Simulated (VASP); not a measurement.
Wanted: the native input for a VASP 6.6.1 run.

* Task: relaxation of cell and atoms
* Functional: PBE
* Potentials or basis: VASP PAW PBE potentials, release 64 (Cs_sv, N)
* Cutoff: 600 eV
* k mesh: 3 × 3 × 3
* Occupations: gaussian, width 0.15 eV
* Spin: no spin polarisation
* Dipole correction: no
* Further INCAR settings: ALGO = Normal; EDIFF = 1e-07; IBRION = 2; EDIFFG = -0.08; NSW = 36; ISIF = 3

The structure of Cs3N lies in POSCAR:

```
Cs3N
1.0
    5.9121815300      0.0000000000      0.0000000000
    0.0000000000      5.9121815300      0.0000000000
    0.0000000000      0.0000000000      5.9121815300
Cs N
3 1
Direct
    0.0000000000      0.5000000000      0.5000000000
    0.5000000000      0.0000000000      0.5000000000
    0.5000000000      0.5000000000      0.0000000000
    0.5000000000      0.5000000000      0.5000000000
```

The cell was generated, and may not be a known phase.

One way to write it, as run:

INCAR

```
PREC     = Accurate       # precision mode
ENCUT    = 600            # plane-wave cutoff, eV
EDIFF    = 1E-7           # SCF threshold, eV
ISMEAR   = 0              # smearing method
SIGMA    = 0.15           # smearing width, eV
LREAL    = False          # projectors in reciprocal space
LASPH    = True           # aspherical terms in the spheres
NELM     = 120            # most SCF steps
ALGO     = Normal         # electronic algorithm
ISIF     = 3              # what is computed and relaxed
LWAVE    = False          # write WAVECAR
LCHARG   = False          # write CHGCAR
GGA      = PE             # functional
IBRION   = 2              # ionic algorithm
NSW      = 36             # ionic steps
EDIFFG   = -0.08          # ionic threshold
GGA_COMPAT= False        
NELMIN   = 4
```

KPOINTS

```
Automatic mesh
0
Gamma
  3 3 3
```

Potentials or basis: VASP PAW PBE potentials, release 64 (Cs_sv, N).

The run is started by

```bash
$ cat potpaw_PBE.64/Cs_sv/POTCAR potpaw_PBE.64/N/POTCAR > POTCAR
$ mpirun -np 1 vasp_std > vasp.out
```

It gave:

- Relaxed volume: 59.54 Å³/atom
- Relaxed cell: a = 6.199 Å, b = 6.199 Å, c = 6.199 Å, α = 90.00°, β = 90.00°, γ = 90.00°
- Space group after relaxing (to 0.1 Å): Pm-3m (No. 221)
- Energy gained by relaxing: 27.1 meV/atom
- Ionic steps: 4
- Pressure after relaxing: 0.0 GPa
- Band gap on the k mesh: zero (bands 16 and 17 overlap by 0.09 eV)

Caveat: the volume moved by over 15 % at a fixed basis, so the end points are rough; semilocal functionals underestimate gaps, and a narrow one can read as zero; spin-orbit coupling is left out, which moves the levels of the heavy elements.

Run time: 76 s on 1 thread of Intel Xeon 8481C, with other jobs on the host, peak memory 0.34 GiB.
